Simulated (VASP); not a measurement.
Write the native input for VASP 6.6.1 that does the following.

| Item | Value |
| --- | --- |
| Task | relaxation of cell and atoms |
| Functional | LDA |
| Potentials or basis | VASP PAW LDA potentials, release 64 (Ti_sv) |
| Cutoff | 600 eV |
| k mesh | 18 × 18 × 10 |
| Occupations | fermi-dirac, width 0.15 eV |
| Spin | no spin polarisation |
| Dipole correction | no |
| Further INCAR settings | ALGO = Fast; EDIFF = 1e-06; IBRION = 2; EDIFFG = -0.001; NSW = 80; ISIF = 3 |

The structure of Ti lies in POSCAR:

```
Ti
1.0
    2.8639557855      0.0000000000      0.0000000000
   -1.4319778928      2.4802584655      0.0000000000
    0.0000000000      0.0000000000      4.5349213438
Ti
2
Direct
    0.3333333333      0.6666666667      0.2500000000
    0.6666666667      0.3333333333      0.7500000000
```

These files were run (other wordings do the same):

INCAR

```
SYSTEM = Ti
PREC     = Accurate       ! precision mode
ENCUT    = 600            ! plane-wave cutoff, eV
EDIFF    = 1E-6           ! SCF threshold, eV
ISMEAR   = -1             ! smearing method
SIGMA    = 0.15           ! smearing width, eV
LREAL    = .FALSE.        ! projectors in reciprocal space
LASPH    = .TRUE.         ! aspherical terms in the spheres
NELM     = 80             ! most SCF steps
ALGO     = Fast           ! electronic algorithm
ISIF     = 3              ! what is computed and relaxed
LWAVE    = .FALSE.        ! write WAVECAR
LCHARG   = .FALSE.        ! write CHGCAR
GGA      = CA             ! functional
IBRION   = 2              ! ionic algorithm
NSW      = 80             ! ionic steps
EDIFFG   = -0.001         ! ionic threshold
```

KPOINTS

```
regular mesh
0
G
  18 18 10
  0 0 0
```

Potentials or basis: VASP PAW LDA potentials, release 64 (Ti_sv).

The run is started by

```sh
$ cat potpaw_LDA.64/Ti_sv/POTCAR > POTCAR
$ mpirun -np 1 vasp_std > vasp.out
```

Results of the run:

```yaml
Relaxed_volume: 16.14 Å³/atom
Relaxed_cell: a = 2.863 Å, b = 2.863 Å, c = 4.546 Å, α = 90.00°, β = 90.00°, γ = 120.00°
Space_group_after_relaxing_to_0.1_Å: P6_3/mmc (No. 194)
Energy_gained_by_relaxing: 0.0 meV/atom
Ionic_steps: 50
Pressure_after_relaxing: 0.0 GPa
Band_gap_on_the_k_mesh: zero (bands 12 and 13 overlap by 1.15 eV)
```

Run time: 35 min on 1 thread of Intel(R) Xeon(R) 6975P-C (Granite Rapids), with other jobs on the host, peak memory 0.26 GiB.
